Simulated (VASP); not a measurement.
# SiO2 (P1) in VASP: single point with LDA

Aim: the single point of SiO2 with LDA.

Program: VASP 6.6.1. These are calculated values, not measurements. Logs are shortened: lines on timing, memory, paths and dates and some standing lists are left out, and cuts for length are marked.

### 1 The cell of the first run

The typed cell holds 6 atoms: a = 5.038 Å, b = 5.040 Å, c = 5.040 Å, α = 121.50°, β = 121.49°, γ = 87.41°.

### 2 Single point, LDA

INCAR

```
SYSTEM = SiO2
PREC     = Accurate       ! precision mode
ENCUT    = 600            ! plane-wave cutoff, eV
EDIFF    = 1E-6           ! SCF threshold, eV
ISMEAR   = 0              ! smearing method
SIGMA    = 0.05           ! smearing width, eV
LREAL    = .FALSE.        ! projectors in reciprocal space
LASPH    = .TRUE.         ! aspherical terms in the spheres
NELM     = 120            ! most SCF steps
ALGO     = Normal         ! electronic algorithm
ISIF     = 2              ! what is computed and relaxed
LWAVE    = .FALSE.        ! write WAVECAR
LCHARG   = .FALSE.        ! write CHGCAR
NBANDS   = 25             ! bands
GGA_COMPAT= .FALSE.
```

KPOINTS

```
Automatic mesh
0
G
  6 6 6
  0 0 0
```

POSCAR

```
SiO2
1.0
   -2.4609229629      2.4618796906      3.6421667855
    2.4626051406     -2.4618322797      3.6430617126
    2.4626433857      2.4634409775     -3.6421080330
Si O
2 4
Direct
    0.0000105780     -0.0000023559     -0.0000186408
    0.7500086786      0.2500256270      0.5000114549
    0.9741151447      0.6249458054      0.8490988555
    0.3749284064      0.2240937175      0.3494395618
    0.7755118775      0.1250662750      0.1505646314
    0.8754253148      0.0258709310      0.6509041372
```

Potentials or basis: VASP PAW LDA potentials, release 64 (Si, O).

On the command line:

```bash
$ cat potpaw_LDA.64/Si/POTCAR potpaw_LDA.64/O/POTCAR > POTCAR
$ mpirun -np 1 vasp_std > vasp.out
```

OUTCAR:

```text
SYSTEM = SiO2
   PREC = Accurate
   ENCUT = 600
   EDIFF = 1E-6
   ISMEAR = 0
   LREAL = .FALSE.
   LASPH = .TRUE.
   NELM = 120
   ISIF = 2

 ion  position               nearest neighbor table
   1  0.000  1.000  1.000-   3 1.61   6 1.61   4 1.61   5 1.61   2 3.06   2 3.06   2 3.06   2 3.06

   2  0.750  0.250  0.500-   3 1.61   4 1.61   6 1.61   5 1.61   1 3.06   1 3.06   1 3.06   1 3.06

   3  0.974  0.625  0.849-   2 1.61   1 1.61
   4  0.375  0.224  0.349-   2 1.61   1 1.61
   5  0.776  0.125  0.151-   2 1.61   1 1.61
   6  0.875  0.026  0.651-   1 1.61   2 1.61

  LATTYP: Found a triclinic cell.
 ALAT       =     4.9253209689
 B/A-ratio  =     1.4137251836
 C/A-ratio  =     1.0232131623
 COS(alpha) =     0.0002176984
 COS(beta)  =     0.4889736392
 COS(gamma) =     0.7068729446

  Lattice vectors:

 A1 = (  -0.0017204228,  -4.9253206681,  -0.0000587525)
 A2 = (   4.9235281035,  -4.9237119703,   0.0008949271)
 A3 = (  -2.4626433857,  -2.4634409775,   3.6421080330)

Analysis of symmetry for initial positions (statically):
=====================================================================
 Subroutine PRICEL returns:
 Original cell was already a primitive cell.

 Routine SETGRP: Setting up the symmetry group for a
 triclinic supercell.

 Subroutine GETGRP returns: Found  1 space group operations
 (whereof  1 operations were pure point group operations)
 out of a pool of  2 trial point group operations.

The static configuration has the point symmetry C_1 .

Analysis of symmetry for dynamics (positions and initial velocities):
=====================================================================
 Subroutine PRICEL returns:
 Original cell was already a primitive cell.

 Routine SETGRP: Setting up the symmetry group for a
 triclinic supercell.

 Subroutine GETGRP returns: Found  1 space group operations
 (whereof  1 operations were pure point group operations)
 out of a pool of  2 trial point group operations.

The dynamic configuration has the point symmetry C_1 .

 Subroutine INISYM returns: Found  1 space group operations
 (whereof  1 operations are pure point group operations),
 and found     1 'primitive' translations

----------------------------------------------------------------------------------------

                                     Primitive cell

  volume of cell :      88.3641

  direct lattice vectors                    reciprocal lattice vectors
    -2.460922963  2.461879691  3.642166786    -0.000092893  0.203030861  0.137262754
     2.462605141 -2.461832280  3.643061713     0.203008894 -0.000072548  0.137217179
     2.462643386  2.463440977 -3.642108033     0.202969157  0.202961569 -0.000048187

  length of vectors
     5.038092132  5.039537766  5.039653244     0.245076728  0.245032999  0.287036373

  position of ions in fractional coordinates (direct lattice)
     0.000010578  0.999997644  0.999981359
     0.750008679  0.250025627  0.500011455
     0.974115145  0.624945805  0.849098856
     0.374928406  0.224093717  0.349439562
     0.775511878  0.125066275  0.150564631
     0.875425315  0.025870931  0.650904137

  ion indices of the primitive-cell ions
   primitive index   ion index
                 1           1
                 2           2
                 3           3
                 4           4
                 5           5
                 6           6

----------------------------------------------------------------------------------------

 KPOINTS: Automatic mesh

Automatic generation of k-mesh.
 Grid dimensions read from file:
 generate k-points for:    6    6    6

 Generating k-lattice:

  Cartesian coordinates                     Fractional coordinates (reciprocal lattice)
    -0.000015482  0.033838477  0.022877126     0.166666667  0.000000000 -0.000000000
     0.033834816 -0.000012091  0.022869530     0.000000000  0.166666667 -0.000000000
     0.033828193  0.033826928 -0.000008031    -0.000000000 -0.000000000  0.166666667

  Length of vectors
     0.040846121  0.040838833  0.047839396

  Shift w.r.t. Gamma in fractional coordinates (k-lattice)
     0.000000000  0.000000000  0.000000000

 Subroutine IBZKPT returns following result:
 ===========================================

 Found    112 irreducible k-points:

 Following reciprocal coordinates:
            Coordinates               Weight
  0.000000  0.000000  0.000000      1.000000
  0.166667  0.000000 -0.000000      2.000000
  0.333333  0.000000  0.000000      2.000000
  0.500000  0.000000 -0.000000      1.000000
 -0.000000  0.166667  0.000000      2.000000
  0.166667  0.166667  0.000000      2.000000
[... 16 lines left out ...]
  0.333333 -0.000000  0.166667      2.000000
  0.500000  0.000000  0.166667      2.000000
 [... further k-points ...]
   k-points           NKPTS =    112   k-points in BZ     NKDIM =    112   number of bands    NBANDS=     25
   number of dos      NEDOS =    301   number of ions     NIONS =      6
   total plane-waves  NPLWV =  64000
   dimension x,y,z NGX =    40 NGY =   40 NGZ =   40
   dimension x,y,z NGXF=    80 NGYF=   80 NGZF=   80
   ions per type =               2   4
   NGX,Y,Z   is equivalent  to a cutoff of  13.20, 13.20, 13.20 a.u.
   NGXF,Y,Z  is equivalent  to a cutoff of  26.40, 26.39, 26.39 a.u.
 SYSTEM =  SiO2
   PREC   = accura    normal or accurate (medium, high low for compatibility)
   ISTART =      0    job   : 0-new  1-cont  2-samecut
   ICHARG =      2    charge: 1-file 2-atom 10-const
   ISPIN  =      1    spin polarized calculation?
   LNONCOLLINEAR =      F non collinear calculations
   LSORBIT =      F    spin-orbit coupling
   LASPH  =      T    aspherical Exc in radial PAW
   ENCUT  =  600.0 eV  44.10 Ry    6.64 a.u.  10.06 10.07 10.07*2*pi/ulx,y,z
   NELM   =    120;   NELMIN=  2; NELMDL= -5     # of ELM steps
   EDIFF  = 0.1E-05   stopping-criterion for ELM
   LREAL  =      F    real-space projection
   EDIFFG = 0.1E-04   stopping-criterion for IOM
   NSW    =      0    number of steps for IOM
   IBRION =     -1    ionic relax: 0-MD 1-quasi-New 2-CG
   NFREE  =      0    steps in history (QN), initial steepest desc. (CG)
   ISIF   =      2    stress and relaxation
   ISYM   =      2    0-nonsym 1-usesym 2-fastsym
   POTIM  = 0.5000    time-step for ionic-motion
   TEBEG  =    0.0;   TEEND  =   0.0 temperature during run
   PSTRESS=    0.0 pullay stress
   NELECT =      32.0000    total number of electrons
   NUPDOWN=      -1.0000    fix difference up-down
   EMIN   =  10.00;   EMAX   =-10.00  energy-range for DOS
   EFERMI =   0.00;   METHOD = LEGACY
   ISMEAR =     0;   SIGMA  =   0.05  broadening in eV -4-tet -1-fermi 0-gaus
   EFERMI_NEDOS =   21; number of points for ismear=-14 and -15
   IALGO  =     38    algorithm
   IMIX   =      4    mixing-type and parameters
     AMIX     =   0.40;   BMIX     =  1.00
     AMIX_MAG =   1.60;   BMIX_MAG =  1.00
  volume/ion in A,a.u.               =      14.73        99.39
  Fermi-wavevector in a.u.,A,eV,Ry     =   1.166898  2.205117 18.526386  1.361651
  Thomas-Fermi vector in A             =   2.303405
   LORBIT       =      0    0 simple, 1 ext, 2 COOP (PROOUT), +10 PAW based schemes
   GGA     = CA    functional components
   LHFCALC =     F    Hartree Fock is set to
   AEXX    =    0.0000 exact exchange contribution
   IVDW    =     0    specifies the selected vdW correction
   LEPSILON=     F    determine dielectric tensor
   LRPA    =     F    only Hartree local field effects (RPA)
 non-spin polarized calculation
 Gauss-broadening in eV      SIGMA  =   0.05
  energy-cutoff  :      600.00
  volume of cell :       88.36
 maximum number of plane-waves:      2978
   NGX = 21   NGY = 21   NGZ = 21

 number of electron      32.0000010 magnetization

 Free energy of the ion-electron system (eV)
  ---------------------------------------------------
  ext. energy  EPLUGINS =         0.00000000
  ---------------------------------------------------
  free energy    TOTEN  =       -51.89342265 eV

  energy without entropy =      -51.89342265  energy(sigma->0) =      -51.89342265

 E-fermi :  -0.3417     XC(G=0):  -8.8107

 val. band max:       -0.5950694717   @ k =   0.0000   0.0000   0.0000
 cond. band min:       5.1713339231   @ k =   0.0000   0.0000   0.0000
 fundamental gap:      5.7664033949
 Fermi energy:        -0.3417001501

 k-point     1 :       0.0000    0.0000    0.0000
  band No.  band energies     occupation
      1     -19.6103      2.00000
      2     -17.4256      2.00000
      3     -17.4238      2.00000
      4     -17.3613      2.00000
      5      -9.8581      2.00000
      6      -6.1859      2.00000
[... 17 lines left out ...]
     24      12.1903      0.00000
     25      12.8977      0.00000

 k-point     2 :       0.1667    0.0000   -0.0000
  band No.  band energies     occupation
      1     -19.5241      2.00000
      2     -17.5604      2.00000
      3     -17.4303      2.00000
      4     -17.3837      2.00000
      5      -9.6386      2.00000
      6      -6.2461      2.00000
[... 17 lines left out ...]
     24      12.2134      0.00000
     25      12.6934      0.00000

 k-point     3 :       0.3333    0.0000    0.0000
  band No.  band energies     occupation
      1     -19.3054      2.00000
      2     -17.9022      2.00000
      3     -17.4398      2.00000
      4     -17.3990      2.00000
      5      -9.1437      2.00000
      6      -6.4675      2.00000
[... 552 lines left out ...]
 k-point    23 :       0.3333   -0.0000    0.1667
  band No.  band energies     occupation
      1     -19.0880      2.00000
      2     -18.1879      2.00000
      3     -17.4495      2.00000
      4     -17.4137      2.00000
      5      -8.7017      2.00000
      6      -6.8916      2.00000
[... 17 lines left out ...]
     24      12.1032      0.00000
     25      12.9357      0.00000

 k-point    24 :       0.5000    0.0000    0.1667
  band No.  band energies     occupation
      1     -19.1537      2.00000
      2     -18.1005      2.00000
      3     -17.4507      2.00000
      4     -17.4132      2.00000
      5      -8.8163      2.00000
      6      -6.7605      2.00000
[... 17 lines left out ...]
     24      12.4696      0.00000
     25      12.9240      0.00000

 [... further k-points ...]

------------------------ aborting loop because EDIFF is reached ----------------------------------------

  FORCE on cell =-STRESS in cart. coord.  units (eV):
  Direction    XX          YY          ZZ          XY          YZ          ZX
  --------------------------------------------------------------------------------------
  -------------------------------------------------------------------------------------
  Total        0.1683202      0.1672784      0.1822920     -0.0108632      0.0002133     -0.0021549
  in kB        3.0519050      3.0330152      3.3052354     -0.1969666      0.0038682     -0.0390717
  external PRESSURE =       3.1300519 kB  Pullay stress =       0.0000000 kB

 VOLUME and BASIS-vectors are now :
 -----------------------------------------------------------------------------
  energy-cutoff  :      600.00
  volume of cell :       88.36
      direct lattice vectors                 reciprocal lattice vectors
    -2.460922963  2.461879691  3.642166786    -0.000092893  0.203030861  0.137262754
     2.462605141 -2.461832280  3.643061713     0.203008894 -0.000072548  0.137217179
     2.462643386  2.463440977 -3.642108033     0.202969157  0.202961569 -0.000048187

 POSITION                                       TOTAL-FORCE (eV/Angst)
 -----------------------------------------------------------------------------------
      4.92517      0.00159      0.00105        -0.000136      0.000189      0.000063
      0.00135      2.46266      1.82142         0.000179      0.000112      0.000032
      1.23280      2.95135      2.73210         0.000197      0.022641      0.000109
      0.48973      1.23217      0.90924         0.022681     -0.000182      0.000149
     -1.22970      1.97223      2.73180        -0.000233     -0.022704      0.000002
     -0.48770      3.69497      0.91203        -0.022689     -0.000056     -0.000355
 -----------------------------------------------------------------------------------
    total drift:                                0.000005     -0.000000      0.000009

  FREE ENERGIE OF THE ION-ELECTRON SYSTEM (eV)
  ---------------------------------------------------
  free  energy   TOTEN  =       -51.8934226524 eV

  energy  without entropy=      -51.8934226524  energy(sigma->0) =      -51.89342265
```

It took 8.7 min on 1 thread of Oxide Virtual Turin-like, shared host; peak memory 0.32 GiB.

What came out:

```yaml
Free_energy: -51.8934 eV
Pressure: 0.3 GPa
Largest_force: 0.023 eV/Å
Band_gap_on_the_k_mesh: 5.77 eV
```

Forces on the atoms (eV/Å):
```
Si   0.000  0.000  0.000
Si   0.000  0.000  0.000
O    0.000  0.023  0.000
O    0.023  0.000  0.000
O    0.000 -0.023  0.000
O   -0.023  0.000  0.000
```

Levels at points of the mesh, in eV from the valence-band top:
| k point | band 13 | band 14 | band 15 | band 16 | band 17 | band 18 | band 19 | band 20 |
| --- | --- | --- | --- | --- | --- | --- | --- | --- |
| (0.00, 0.00, 0.00) | -1.57 | -0.70 | 0.00 | 0.00 | 5.77 | 8.60 | 10.57 | 10.57 |
| (0.50, 0.00, 0.00) | -1.52 | -0.79 | -0.48 | -0.15 | 8.16 | 8.74 | 9.50 | 10.08 |
| (0.00, 0.50, 0.00) | -1.52 | -0.79 | -0.48 | -0.15 | 8.16 | 8.74 | 9.50 | 10.09 |
| (0.50, 0.50, 0.00) | -0.99 | -0.99 | -0.33 | -0.33 | 8.97 | 8.97 | 10.09 | 10.09 |
| (0.00, 0.00, 0.50) | -0.99 | -0.99 | -0.33 | -0.33 | 8.97 | 8.97 | 10.09 | 10.09 |
| (0.50, 0.00, 0.50) | -1.52 | -0.79 | -0.48 | -0.15 | 8.16 | 8.74 | 9.50 | 10.08 |
| (0.00, 0.50, 0.50) | -1.52 | -0.79 | -0.48 | -0.15 | 8.16 | 8.74 | 9.50 | 10.08 |
| (0.50, 0.50, 0.50) | -1.50 | -1.50 | -0.32 | -0.32 | 8.73 | 8.73 | 10.04 | 10.04 |

A k mesh can miss the band edges.
